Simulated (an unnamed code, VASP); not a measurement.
## Two plane-wave programs on SnO2

INCAR

```
SYSTEM = SnO2
ALGO = Normal ; EDIFF = 1E-7
ENCUT = 520 ; GGA = CA
ISIF = 2 ; ISMEAR = 0
LASPH = .True. ; LCHARG = .False.
LREAL = .False. ; LWAVE = .False.
NBANDS = 64 ; NELM = 100
PREC = Accurate ; SIGMA = 0.05
```

The input KPOINTS:

```
k-points
0
Gamma
  6 6 6
  0 0 0
```

The input POSCAR:

```
SnO2
1.0
    0.0000000000      4.4289551266      4.4289551266
    4.4289551266      0.0000000000      4.4289551266
    4.4289551266      4.4289551266      0.0000000000
Sn O
4 8
Direct
    0.1846077387      0.0653922613      0.5653922613
    0.6250000000      0.1250000000      0.1250000000
    0.1250000000      0.6250000000      0.1250000000
    0.1250000000      0.1250000000      0.1250000000
    0.8907311159      0.8907311159      0.8907311159
    0.8907311159      0.3278066522      0.8907311159
    0.8907311159      0.8907311159      0.3278066522
    0.3278066522      0.8907311159      0.8907311159
    0.9221933478      0.3592688841      0.3592688841
    0.3592688841      0.3592688841      0.9221933478
    0.3592688841      0.9221933478      0.3592688841
    0.3592688841      0.3592688841      0.3592688841
```

Input for the unnamed code:

```yaml
crystal:
  lattice:
    - [0.0, 4.4289551266, 4.4289551266]
    - [4.4289551266, 0.0, 4.4289551266]
    - [4.4289551266, 4.4289551266, 0.0]
  atoms:
    - { symbol: Sn, position: [0.1846077387, 0.0653922613, 0.5653922613] }
    - { symbol: Sn, position: [0.625, 0.125, 0.125] }
    - { symbol: Sn, position: [0.125, 0.625, 0.125] }
    - { symbol: Sn, position: [0.125, 0.125, 0.125] }
    - { symbol: O, position: [0.8907311159, 0.8907311159, 0.8907311159] }
    - { symbol: O, position: [0.8907311159, 0.3278066522, 0.8907311159] }
    - { symbol: O, position: [0.8907311159, 0.8907311159, 0.3278066522] }
    - { symbol: O, position: [0.3278066522, 0.8907311159, 0.8907311159] }
    - { symbol: O, position: [0.9221933478, 0.3592688841, 0.3592688841] }
    - { symbol: O, position: [0.3592688841, 0.3592688841, 0.9221933478] }
    - { symbol: O, position: [0.3592688841, 0.9221933478, 0.3592688841] }
    - { symbol: O, position: [0.3592688841, 0.3592688841, 0.3592688841] }
basis:
  ecutwfc: 420
kpoints:
  mp_grid: { grid: [6, 6, 6] }
hamiltonian:
  xc: lda
  pseudopotentials: { kind: paw, paw: { folder: soft_1 } }
scf:
  occupations: { method: gaussian, width: 0.05 }
output:
  forces: true
  stress: true
  eigenvalues: true
```

Alike in both runs: task single point; functional LDA; k mesh 6 × 6 × 6; occupations gaussian, width 0.05 eV; no spin polarisation.

|  | VASP | unnamed code |
| --- | --- | --- |
| version | VASP 6.6.1 | unnamed code |
| potentials or method | VASP PAW LDA potentials, release 64 (Sn_d, O) | scalar-relativistic, plane waves, PAW |
| plane-wave cutoff (eV) | 520 | 420 |
| valence electrons in the cell | 104 | 104 |

|  | VASP | unnamed code | unnamed code less VASP |
| --- | --- | --- | --- |
| gap on the k mesh at the Fermi level (eV) | 0.84 | 0.88 | +0.038 |
| least direct gap on the mesh (eV) | 0.84 | 0.88 | +0.038 |
| pressure (GPa) | 11.0 | 10.5 | -0.55 |
| traceless stress, the component that is largest in VASP (GPa) | 18.98 | 20.08 | +1.095 |
| rms of the force components (eV/Å) | 5.990 | 6.217 | +0.2273 |

The unnamed code warns that its potentials were made for another functional, while VASP's fit it. LDA's correlation is that of Perdew and Zunger in VASP and of Perdew and Wang (1992) in the unnamed code. Atom by atom the forces differ by 0.244 eV/Å (rms over components).

Run times:

- unnamed code: 21 s of wall time on 4 threads of an AMD EPYC 7R43 (Zen 3), started by `dft run input.yaml --threads 4 --pin off --max-ram 8192MiB --backend cpu --events-out ev --progress --plain --runs-dir out`.

Each run was timed once on a host shared with other jobs, which can slow it. A run may also have computed things that aren't shown. The unnamed code was a development build. These times show the scale of the cost.
